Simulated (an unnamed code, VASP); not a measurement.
SiGe in VASP and in the unnamed code

```
Si Ge
1.0
     3.90445    0.00000    0.00000
    -1.95223    3.38135    0.00000
     0.00000    0.00000    6.45078
Si Ge
2 2
Cartesian
  1.9522 1.1271 5.6119
  0.0000 2.2542 2.3865
  1.9522 1.1271 3.2395
  0.0000 2.2542 0.0141
```

Change from the starting cell: mode 10 (412.1 1/cm) frozen in, largest displacement -0.030 Å.

Alike in both runs: task single point; functional r2SCAN; k mesh 12 × 12 × 4; occupations gaussian, width 0.05 eV; no spin polarisation.

|  | VASP | unnamed code |
| --- | --- | --- |
| version | VASP 6.6.1 | unnamed code |
| potentials or method | VASP PAW PBE potentials, release 64 (Si, Ge_d) | scalar-relativistic, plane waves, PAW |
| plane-wave cutoff (eV) | 550 | 500 |
| valence electrons in the cell | 36 | 36 |

```csv
,VASP,unnamed code,unnamed code less VASP
gap on the k mesh at the Fermi level (eV),0.59,0.59,0.000
least direct gap on the mesh (eV),0.75,0.75,+0.006
pressure (GPa),0.0,0.0,+0.02
"traceless stress, the component that is largest in VASP (GPa)",1.60,1.61,+0.004
rms of the force components (eV/Å),0.314,0.311,-0.0026
```

VASP's potentials were made for PBE, not for r2SCAN. Atom by atom the forces differ by 0.003 eV/Å (rms over components).

Run times:

|  | VASP | unnamed code |
| --- | --- | --- |
| wall time | not given | 11 s |
| run on | 1 core | 2 threads |
| processor | Intel Xeon 8259CL | AMD EPYC 7R32 (Zen 2) |
| launch command | `mpirun -np 1 vasp_std > vasp.out` | `dft run input.yaml --threads 2 --pin off --max-ram 5120MiB --backend cpu --events-out ev --progress --plain --runs-dir out` |

Each run was timed once on a shared host, so it is rough. A run may also have computed things that aren't shown. The unnamed code was a development build. These times show the scale of the cost.
